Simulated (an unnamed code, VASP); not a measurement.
## Two plane-wave programs on MgO

File INCAR:

```
  ALGO = Normal
  EDIFF = 1E-7
  EDIFFG = -0.01
  ENCUT = 840
  GGA = PE
  GGA_COMPAT = F
  IBRION = 2
  ISIF = 3
  ISMEAR = 0
  LASPH = T
  LCHARG = F
  LREAL = F
  LWAVE = F
  NELM = 120
  NELMIN = 4
  NSW = 100
  PREC = Accurate
  SIGMA = 0.02
```

Contents of KPOINTS:

```
k-points
0
Gamma
  10 10 6
```

Contents of POSCAR:

```
MgO
1.0
    2.8288609874      0.0000000000      0.0000000000
    0.0000000000      2.8288609874      0.0000000000
    0.0000000000      0.0000000000      5.0497063795
Mg O
1 1
Direct
    0.5000000000      0.5000000000      0.0000000000
    0.0000000000      0.0000000000      0.0000000000
```

Input for the unnamed code:

```yaml
crystal:
  lattice:
    - [2.8288609874, 0.0, 0.0]
    - [0.0, 2.8288609874, 0.0]
    - [0.0, 0.0, 5.0497063795]
  atoms:
    - { symbol: Mg, position: [0.5, 0.5, 0.0] }
    - { symbol: O, position: [0.0, 0.0, 0.0] }
basis:
  ecutwfc: 420
kpoints:
  mp_grid: { grid: [10, 10, 6] }
hamiltonian:
  xc: pbe
scf:
  occupations: { method: gaussian, width: 0.02 }
output:
  forces: true
  stress: true
  eigenvalues: true
  write_density: true
  write_potential: true
  elf: true
  volumetric_format: npy
relax:
  adjacent_minimum: "off"
  f_tol: 0.01
  max_steps: 80
  cell: { stress_tol: 0.05 }
```

Alike in both runs: task relaxation of cell and atoms; functional PBE; k mesh 10 × 10 × 6; occupations gaussian, width 0.02 eV; no spin polarisation.

```csv
,VASP,unnamed code
version,VASP 6.6.1,unnamed code
potentials or method,"VASP PAW PBE potentials, release 64 (Mg_sv, O)","scalar-relativistic, plane waves, PAW"
plane-wave cutoff (eV),840,420
valence electrons in the cell,16,16
```

VASP gave:

- gap on the k mesh at the Fermi level, each at its own relaxed structure (eV): 2.20
- relaxed volume (Å³/atom): 19.21
- relaxed length of the cell vector where the two differ most in proportion (Å): 4.795

Q: What did the unnamed code give for the same quantities?

A: gap on the k mesh at the Fermi level, each at its own relaxed structure (eV): 2.27; relaxed volume (Å³/atom): 20.21; relaxed length of the cell vector where the two differ most in proportion (Å): 5.050.

One of these differences is far larger than is usual between the two programs; its cause wasn't traced.

Cost of the runs:

- unnamed code: 5.1 s of wall time on 1 thread of an Arm Neoverse V1, started by `dft run input.yaml --threads 1 --pin off --max-ram 2048MiB --backend cpu --events-out ev --progress --plain --runs-dir out`.

Each time is that of a single run on a host shared with other jobs, which can slow it. The unnamed code's time covers its whole relaxation, of 2 steps. The unnamed code was a development build. These times show the scale of the cost.
